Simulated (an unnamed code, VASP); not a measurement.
AlIn3As4: VASP beside the unnamed code

The input INCAR:

```
SYSTEM = AlIn3As4
PREC = Accurate
ENCUT = 520
EDIFF = 1E-6
ISMEAR = 0
SIGMA = 0.1
LREAL = .False.
LASPH = .True.
NELM = 100
ALGO = Normal
ISIF = 2
LWAVE = .False.
LCHARG = .False.
GGA = PE
NBANDS = 41
```

The input KPOINTS:

```
regular mesh
0
Gamma
  4 4 2
  0 0 0
```

File POSCAR:

```
AlIn3As4
1.0
    4.0480641300      0.0000000000      0.0000000000
    0.0000000000      4.0480641300      0.0000000000
    0.0000000000      0.0000000000     11.4496544000
Al In As
1 3 4
Direct
    0.5000000000      0.5000000000      0.5000000000
    0.0000000000      0.0000000000      0.7500000000
    0.5000000000      0.5000000000      0.0000000000
    0.0000000000      0.0000000000      0.2500000000
    0.5000000000      0.0000000000      0.1250000000
    0.0000000000      0.5000000000      0.3750000000
    0.5000000000      0.0000000000      0.6250000000
    0.0000000000      0.5000000000      0.8750000000
```

Input for the unnamed code:

```yaml
crystal:
  lattice:
    - [4.04806413, 0.0, 0.0]
    - [0.0, 4.04806413, 0.0]
    - [0.0, 0.0, 11.4496544]
  atoms:
    - { symbol: Al, position: [0.5, 0.5, 0.5] }
    - { symbol: In, position: [0.0, 0.0, 0.75] }
    - { symbol: In, position: [0.5, 0.5, 0.0] }
    - { symbol: In, position: [0.0, 0.0, 0.25] }
    - { symbol: As, position: [0.5, 0.0, 0.125] }
    - { symbol: As, position: [0.0, 0.5, 0.375] }
    - { symbol: As, position: [0.5, 0.0, 0.625] }
    - { symbol: As, position: [0.0, 0.5, 0.875] }
basis:
  ecutwfc: 420
kpoints:
  mp_grid: { grid: [4, 4, 2] }
hamiltonian:
  xc: pbe
scf:
  occupations: { method: gaussian, width: 0.1 }
  lower_state_search: "off"
output:
  forces: true
  stress: true
  eigenvalues: true
```

Alike in both runs: task single point; functional PBE; k mesh 4 × 4 × 2; occupations gaussian, width 0.1 eV; no spin polarisation.

```csv
,VASP,unnamed code
version,VASP 6.6.1,unnamed code
potentials or method,"VASP PAW PBE potentials, release 64 (Al, In_d, As)","scalar-relativistic, plane waves, PAW"
plane-wave cutoff (eV),520,420
valence electrons in the cell,62,102
```

|  | VASP | unnamed code | unnamed code less VASP |
| --- | --- | --- | --- |
| gap on the k mesh at the Fermi level (eV) | 0.92 | 0.91 | -0.007 |
| least direct gap on the mesh (eV) | 0.92 | 0.91 | -0.007 |
| pressure (GPa) | 14.9 | 14.7 | -0.15 |
| traceless stress, the component that is largest in VASP (GPa) | -0.61 | -0.61 | +0.002 |
| rms of the force components (eV/Å) | 0.544 | 0.544 | -0.0002 |

Atom by atom the forces differ by 0.000 eV/Å (rms over components). The functional is the same, so the differences come from potentials, cutoffs and numerics. VASP's potentials hold 62 valence electrons a cell and the unnamed code's 102, so a difference there can come from the potentials and not from the codes.

Cost of the runs:

|  | VASP | unnamed code |
| --- | --- | --- |
| wall time | not given | 8.9 s |
| run on | 1 core | 1 thread |
| processor | Intel Xeon 6975P-C (Granite Rapids) | Intel Xeon at 2.7 GHz |
| launch command | `mpirun -np 1 vasp_std > vasp.out` | `dft run input.yaml --threads 1 --pin off --max-ram 2560MiB --backend cpu --events-out ev --progress --plain --runs-dir out` |

Each time is that of a single run on a host shared with other jobs, which can slow it. A time includes anything else that the run computed. The unnamed code was a development build.
